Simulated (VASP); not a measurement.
# AcS (P-6m2) in VASP: relaxation of shape and atoms at fixed volume with PBEsol

Aim: the relaxation of shape and atoms at fixed volume of AcS with PBEsol.

Program: VASP 6.6.1. These are calculated values, not measurements. Logs are shortened: lines on timing, memory, paths and dates and some standing lists are left out, and cuts for length are marked.

**1. The cell of the first run**

The structure is hexagonal, space group P-6m2 (No. 187). Conventional cell: a = 4.116 Å, b = 4.116 Å, c = 4.017 Å, α = 90.00°, β = 90.00°, γ = 120.00°. Within 4.2 Å of Ac (site symmetry -6m2) lie 6 S at 3.11 Å and 8 Ac at 4.02 to 4.12 Å. S (site symmetry -6m2) has 6 Ac at 3.11 Å and 8 S at 4.02 to 4.12 Å within 4.2 Å.

**2. Relaxation of shape and atoms at fixed volume, PBEsol**

INCAR

```
PREC = Accurate
ENCUT = 600
EDIFF = 1E-6
ISMEAR = 0
SIGMA = 0.05
LREAL = F
LASPH = T
NELM = 100
ALGO = Normal
ISIF = 4
LWAVE = F
LCHARG = F
GGA = PS
IBRION = 2
NSW = 60
EDIFFG = -0.04
```

KPOINTS

```
regular mesh
0
Gamma
  6 6 6
```

POSCAR

```
AcS
1.0
    4.1162208688      0.0000000000      0.0000000000
   -2.0581104344      3.5647518400      0.0000000000
    0.0000000000      0.0000000000      4.0172276334
Ac S
1 1
Direct
    0.0000000000      0.0000000000      0.0000000000
    0.6666666667      0.3333333333      0.5000000000
```

Potentials or basis: VASP PAW PBE potentials, release 64 (Ac, S).

Started as:

```console
cat potpaw_PBE.64/Ac/POTCAR potpaw_PBE.64/S/POTCAR > POTCAR
mpirun -np 1 vasp_std > vasp.out
```

OUTCAR:

```text
PREC = Accurate
   ENCUT = 600
   EDIFF = 1E-6
   ISMEAR = 0
   LREAL = F
   LASPH = T
   NELM = 100
   ISIF = 4
   GGA = PS
   IBRION = 2
   NSW = 60
   EDIFFG = -0.04

 ion  position               nearest neighbor table
   1  0.000  0.000  0.000-   2 3.11   2 3.11   2 3.11   2 3.11   2 3.11   2 3.11
   2  0.667  0.333  0.500-   1 3.11   1 3.11   1 3.11   1 3.11   1 3.11   1 3.11

  LATTYP: Found a hexagonal cell.
 ALAT       =     4.1162208688
 C/A-ratio  =     0.9759504559

  Lattice vectors:

 A1 = (   4.1162208688,   0.0000000000,   0.0000000000)
 A2 = (  -2.0581104344,   3.5647518400,   0.0000000000)
 A3 = (   0.0000000000,   0.0000000000,   4.0172276334)

Analysis of symmetry for initial positions (statically):
=====================================================================
 Subroutine PRICEL returns:
 Original cell was already a primitive cell.

 Routine SETGRP: Setting up the symmetry group for a
 hexagonal supercell.

 Subroutine GETGRP returns: Found 12 space group operations
 (whereof 12 operations were pure point group operations)
 out of a pool of 24 trial point group operations.

The static configuration has the point symmetry D_3h.

Analysis of symmetry for dynamics (positions and initial velocities):
=====================================================================
 Subroutine PRICEL returns:
 Original cell was already a primitive cell.

 Routine SETGRP: Setting up the symmetry group for a
 hexagonal supercell.

 Subroutine GETGRP returns: Found 12 space group operations
 (whereof 12 operations were pure point group operations)
 out of a pool of 24 trial point group operations.

The dynamic configuration has the point symmetry D_3h.

 Subroutine INISYM returns: Found 12 space group operations
 (whereof 12 operations are pure point group operations),
 and found     1 'primitive' translations

----------------------------------------------------------------------------------------

                                     Primitive cell

  volume of cell :      58.9460

  direct lattice vectors                    reciprocal lattice vectors
     4.116220869  0.000000000  0.000000000     0.242941288  0.140262218  0.000000000
    -2.058110434  3.564751840  0.000000000     0.000000000  0.280524436  0.000000000
     0.000000000  0.000000000  4.017227633     0.000000000  0.000000000  0.248927890

  length of vectors
     4.116220869  4.116220869  4.017227633     0.280524436  0.280524436  0.248927890

  position of ions in fractional coordinates (direct lattice)
     0.000000000  0.000000000  0.000000000
     0.666666667  0.333333333  0.500000000

  ion indices of the primitive-cell ions
   primitive index   ion index
                 1           1
                 2           2

----------------------------------------------------------------------------------------

 KPOINTS: regular mesh

Automatic generation of k-mesh.
 Grid dimensions read from file:
 generate k-points for:    6    6    6

 Generating k-lattice:

  Cartesian coordinates                     Fractional coordinates (reciprocal lattice)
     0.040490215  0.023377036  0.000000000     0.166666667  0.000000000  0.000000000
     0.000000000  0.046754073  0.000000000     0.000000000  0.166666667  0.000000000
     0.000000000  0.000000000  0.041487982     0.000000000  0.000000000  0.166666667

  Length of vectors
     0.046754073  0.046754073  0.041487982

  Shift w.r.t. Gamma in fractional coordinates (k-lattice)
     0.000000000  0.000000000  0.000000000

 Subroutine IBZKPT returns following result:
 ===========================================

 Found     28 irreducible k-points:

 Following reciprocal coordinates:
            Coordinates               Weight
  0.000000  0.000000  0.000000      1.000000
  0.166667  0.000000  0.000000      6.000000
  0.333333 -0.000000  0.000000      6.000000
  0.500000 -0.000000  0.000000      3.000000
  0.166667  0.166667  0.000000      6.000000
  0.333333  0.166667  0.000000     12.000000
[... 16 lines left out ...]
  0.166667  0.000000  0.500000      6.000000
  0.333333 -0.000000  0.500000      6.000000
 [... further k-points ...]
   k-points           NKPTS =     28   k-points in BZ     NKDIM =     28   number of bands    NBANDS=     12
   number of dos      NEDOS =    301   number of ions     NIONS =      2
   total plane-waves  NPLWV =  41472
   dimension x,y,z NGX =    36 NGY =   36 NGZ =   32
   dimension x,y,z NGXF=    72 NGYF=   72 NGZF=   64
   ions per type =               1   1
   NGX,Y,Z   is equivalent  to a cutoff of  14.54, 14.54, 13.24 a.u.
   NGXF,Y,Z  is equivalent  to a cutoff of  29.08, 29.08, 26.49 a.u.
 SYSTEM =  unknown system
   PREC   = accura    normal or accurate (medium, high low for compatibility)
   ISTART =      0    job   : 0-new  1-cont  2-samecut
   ICHARG =      2    charge: 1-file 2-atom 10-const
   ISPIN  =      1    spin polarized calculation?
   LNONCOLLINEAR =      F non collinear calculations
   LSORBIT =      F    spin-orbit coupling
   LASPH  =      T    aspherical Exc in radial PAW
   ENCUT  =  600.0 eV  44.10 Ry    6.64 a.u.   8.22  8.22  8.02*2*pi/ulx,y,z
   NELM   =    100;   NELMIN=  2; NELMDL= -5     # of ELM steps
   EDIFF  = 0.1E-05   stopping-criterion for ELM
   LREAL  =      F    real-space projection
   EDIFFG = -.4E-01   stopping-criterion for IOM
   NSW    =     60    number of steps for IOM
   IBRION =      2    ionic relax: 0-MD 1-quasi-New 2-CG
   NFREE  =      1    steps in history (QN), initial steepest desc. (CG)
   ISIF   =      4    stress and relaxation
   ISYM   =      2    0-nonsym 1-usesym 2-fastsym
   POTIM  = 0.5000    time-step for ionic-motion
   TEBEG  =    0.0;   TEEND  =   0.0 temperature during run
   PSTRESS=    0.0 pullay stress
   NELECT =      17.0000    total number of electrons
   NUPDOWN=      -1.0000    fix difference up-down
   EMIN   =  10.00;   EMAX   =-10.00  energy-range for DOS
[... 5 lines left out ...]
     AMIX     =   0.40;   BMIX     =  1.00
     AMIX_MAG =   1.60;   BMIX_MAG =  1.00
  volume/ion in A,a.u.               =      29.47       198.89
  Fermi-wavevector in a.u.,A,eV,Ry     =   1.081616  2.043957 15.917355  1.169893
  Thomas-Fermi vector in A             =   2.217637
   LORBIT       =      0    0 simple, 1 ext, 2 COOP (PROOUT), +10 PAW based schemes
   GGA     = PS    functional components
   LHFCALC =     F    Hartree Fock is set to
   AEXX    =    0.0000 exact exchange contribution
   IVDW    =     0    specifies the selected vdW correction
   LEPSILON=     F    determine dielectric tensor
   LRPA    =     F    only Hartree local field effects (RPA)
 conjugate gradient relaxation of ions
 non-spin polarized calculation
 Gauss-broadening in eV      SIGMA  =   0.05
  energy-cutoff  :      600.00
  volume of cell :       58.95
 maximum number of plane-waves:      1998
 NGX is ok and might be reduce to    36
   NGX = 17   NGY = 17   NGZ = 17

--------------------------------------- Ionic step        1  -------------------------------------------

 number of electron      17.0000000 magnetization

 Free energy of the ion-electron system (eV)
  ---------------------------------------------------
  ext. energy  EPLUGINS =         0.00000000
  ---------------------------------------------------
  free energy    TOTEN  =       -12.53931802 eV

  energy without entropy =      -12.53201794  energy(sigma->0) =      -12.53566798

------------------------ aborting loop because EDIFF is reached ----------------------------------------

  FORCE on cell =-STRESS in cart. coord.  units (eV):
  Direction    XX          YY          ZZ          XY          YZ          ZX
  --------------------------------------------------------------------------------------
  -------------------------------------------------------------------------------------
  Total       -1.2439310     -1.2439310     -1.5754437      0.0000000     -0.0000000      0.0000000
  in kB      -33.8105663    -33.8105663    -42.8212233      0.0000000     -0.0000000      0.0000000
  external PRESSURE =     -36.8141186 kB  Pullay stress =       0.0000000 kB

 VOLUME and BASIS-vectors are now :
 -----------------------------------------------------------------------------
  energy-cutoff  :      600.00
  volume of cell :       58.95
      direct lattice vectors                 reciprocal lattice vectors
     4.116220869  0.000000000  0.000000000     0.242941288  0.140262218  0.000000000
    -2.058110434  3.564751840  0.000000000     0.000000000  0.280524436  0.000000000
     0.000000000  0.000000000  4.017227633     0.000000000  0.000000000  0.248927890
[... 37 lines left out ...]
 POSITION                                       TOTAL-FORCE (eV/Angst)
 -----------------------------------------------------------------------------------
      2.06361      3.57428      0.00000        -0.000000      0.000000      0.000000
      2.06361      1.19143      1.99792         0.000000     -0.000000     -0.000000
 -----------------------------------------------------------------------------------
    total drift:                               -0.000000      0.000000     -0.000000

  FREE ENERGIE OF THE ION-ELECTRON SYSTEM (eV)
  ---------------------------------------------------
  free  energy   TOTEN  =       -12.5406114096 eV

  energy  without entropy=      -12.5334169986  energy(sigma->0) =      -12.53701420

--------------------------------------- Ionic step        3  -------------------------------------------

 number of electron      17.0000000 magnetization

 Free energy of the ion-electron system (eV)
  ---------------------------------------------------
  ext. energy  EPLUGINS =         0.00000000
  ---------------------------------------------------
  free energy    TOTEN  =       -12.54087579 eV

  energy without entropy =      -12.53372445  energy(sigma->0) =      -12.53730012

 E-fermi :   7.0135     XC(G=0):  -9.9382

 val. band max:        6.9960885014   @ k =   0.1667   0.1667   0.3333
 cond. band min:       7.0139322046   @ k =   0.1667   0.0000   0.3333
 fundamental gap:      0.0178437032
 Fermi energy:         7.0134557158

 k-point     1 :       0.0000    0.0000    0.0000
  band No.  band energies     occupation
      1     -28.6658      2.00000
      2      -8.1954      2.00000
      3      -8.1597      2.00000
      4      -8.1597      2.00000
      5      -6.6592      2.00000
      6       3.5460      2.00000
      7       3.5460      2.00000
      8       4.1653      2.00000
      9       5.5535      2.00000
     10       6.9309      1.98043
     11       9.6571      0.00000
     12       9.6571      0.00000

 k-point     2 :       0.1667    0.0000    0.0000
  band No.  band energies     occupation
      1     -28.6548      2.00000
      2      -8.6138      2.00000
      3      -8.2150      2.00000
      4      -8.1561      2.00000
      5      -6.2333      2.00000
      6       2.8898      2.00000
      7       3.6695      2.00000
      8       3.8871      2.00000
      9       6.0188      2.00000
     10       7.9946      0.00000
     11       8.6849      0.00000
     12       9.7259      0.00000
[... 316 lines left out ...]
 k-point    24 :       0.3333   -0.0000    0.5000
  band No.  band energies     occupation
      1     -28.5987      2.00000
      2      -9.1515      2.00000
      3      -8.7162      2.00000
      4      -8.2008      2.00000
      5      -5.8021      2.00000
      6       2.3045      2.00000
      7       3.0641      2.00000
      8       3.1427      2.00000
      9       7.1045      0.01006
     10       8.9317      0.00000
     11       9.8956      0.00000
     12      11.0169      0.00000

 [... further k-points ...]

------------------------ aborting loop because EDIFF is reached ----------------------------------------

  FORCE on cell =-STRESS in cart. coord.  units (eV):
  Direction    XX          YY          ZZ          XY          YZ          ZX
  --------------------------------------------------------------------------------------
  -------------------------------------------------------------------------------------
  Total       -1.3182678     -1.3182678     -1.3269594      0.0000000      0.0000000      0.0000000
  in kB      -35.8310742    -35.8310742    -36.0673153      0.0000000      0.0000000      0.0000000
  external PRESSURE =     -35.9098212 kB  Pullay stress =       0.0000000 kB

 VOLUME and BASIS-vectors are now :
 -----------------------------------------------------------------------------
  energy-cutoff  :      600.00
  volume of cell :       58.95
      direct lattice vectors                 reciprocal lattice vectors
     4.134165935  0.000000000  0.000000000     0.241886759  0.139653386  0.000000000
    -2.067082968  3.580292724  0.000000000     0.000000000  0.279306771  0.000000000
    -0.000000000 -0.000000000  3.982428373     0.000000000 -0.000000000  0.251103072

 POSITION                                       TOTAL-FORCE (eV/Angst)
 -----------------------------------------------------------------------------------
     -0.00000     -0.00000      0.00000         0.000000     -0.000000      0.000000
      2.06708      1.19343      1.99121        -0.000000      0.000000      0.000000
 -----------------------------------------------------------------------------------
    total drift:                               -0.000000      0.000000     -0.000000

  FREE ENERGIE OF THE ION-ELECTRON SYSTEM (eV)
  ---------------------------------------------------
  free  energy   TOTEN  =       -12.5408757875 eV

  energy  without entropy=      -12.5337244458  energy(sigma->0) =      -12.53730012

 reached required accuracy - stopping structural energy minimisation
```

Run time: 27 s. Hardware: 1 thread of Intel Xeon 6975P-C (Granite Rapids), shared host; peak memory 0.21 GiB.

Results:

```
Free energy               : -12.5409 eV
Energy gained by relaxing : 0.8 meV/atom
Ionic steps               : 3
Pressure after relaxing   : -3.6 GPa
Band gap on the k mesh    : zero (an odd number of electrons rules out a gap without spin polarisation)
```

Step by step:
```
step  energy change (eV)  largest force (eV/Å)  pressure (GPa)  volume (Å³)
   1              0.0000                0.0000           -3.68        58.95
   2             -0.0013                0.0000           -3.62        58.95
   3             -0.0016                0.0000           -3.59        58.95
```

Final structure:
```
Ac S
1.0
     4.13417    0.00000    0.00000
    -2.06708    3.58029    0.00000
     0.00000    0.00000    3.98243
Ac S
1 1
Direct
  0.00000 0.00000 0.00000
  0.66667 0.33333 0.50000
```

Levels at points of the mesh, in eV from the Fermi level:
```tsv
k point	band 4	band 5	band 6	band 7	band 8	band 9	band 10	band 11	band 12
(0.00, 0.00, 0.00)	-15.17	-13.67	-3.47	-3.47	-2.85	-1.46	-0.08	2.64	2.64
(0.50, 0.00, 0.00)	-15.05	-12.48	-5.16	-3.84	-3.06	-1.02	2.85	3.11	3.17
(0.00, 0.00, 0.50)	-15.07	-12.01	-5.78	-3.43	-3.43	1.11	1.11	1.34	2.23
(0.50, 0.00, 0.50)	-15.26	-13.13	-4.53	-4.09	-4.05	0.67	2.24	3.93	4.42
```

Caveat: the PAW data sets were made with another functional, which shifts forces and pressure a little; spin-orbit coupling is left out, which moves the levels of the heavy elements; an odd number of electrons without spin polarisation forces a metal; a magnetic or distorted state may lie lower.
